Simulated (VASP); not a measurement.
Crystal: Cs3H.

```
Cs H
1.0
     6.75671    0.00000    0.00000
     0.00000    6.75671    0.00000
     0.00000    0.00000    6.75671
Cs H
6 2
Direct
  0.25000 0.00000 0.50000
  0.50000 0.75000 0.00000
  0.75000 0.00000 0.50000
  0.50000 0.25000 0.00000
  0.00000 0.50000 0.75000
  0.00000 0.50000 0.25000
  0.00000 0.00000 0.00000
  0.50000 0.50000 0.50000
```

The cell was generated, and may not be a known phase.

```yaml
Program: VASP 6.6.1
Task: relaxation of cell and atoms
Functional: PBE
Potentials_or_basis: VASP PAW PBE potentials, release 64 (Cs_sv, H)
Cutoff: 600 eV
k_mesh: 4 × 4 × 4
Occupations: gaussian, width 0.1 eV
Spin: no spin polarisation
```

At the start: pressure 4.3 GPa; volume 38.56 Å³/atom.

Q: Where does the relaxation end?

A: Over 4 steps the energy falls by 351.2 meV/atom and the volume is 73.72 Å³/atom (+91.2 %); space group Pm-3n (No. 223, to 0.1 Å) before and after.

Step by step:
```tsv
step	energy change (eV)	largest force (eV/Å)	pressure (GPa)	volume (Å³)
1	0.0000	0.0000	4.27	308.46
2	-1.0427	0.0000	2.92	356.64
3	-2.7226	0.0000	0.44	530.70
4	-2.8097	0.0000	0.06	589.78
```

Final structure:
```
Cs H
1.0
     8.38618    0.00000    0.00000
     0.00000    8.38618    0.00000
     0.00000    0.00000    8.38618
Cs H
6 2
Direct
  0.25000 0.00000 0.50000
  0.50000 0.75000 0.00000
  0.75000 0.00000 0.50000
  0.50000 0.25000 0.00000
  0.00000 0.50000 0.75000
  0.00000 0.50000 0.25000
  0.00000 0.00000 0.00000
  0.50000 0.50000 0.50000
```

Caveat: the volume moved by over 15 % at a fixed basis, so the end points are rough.

Time and hardware: the PBE cell relaxation behind this (8 atoms in its input) needed 4.5 min on one MPI rank of Intel Xeon 6975P-C (Granite Rapids). Command: `mpirun -np 1 vasp_std > vasp.out`. The host was shared with other jobs.
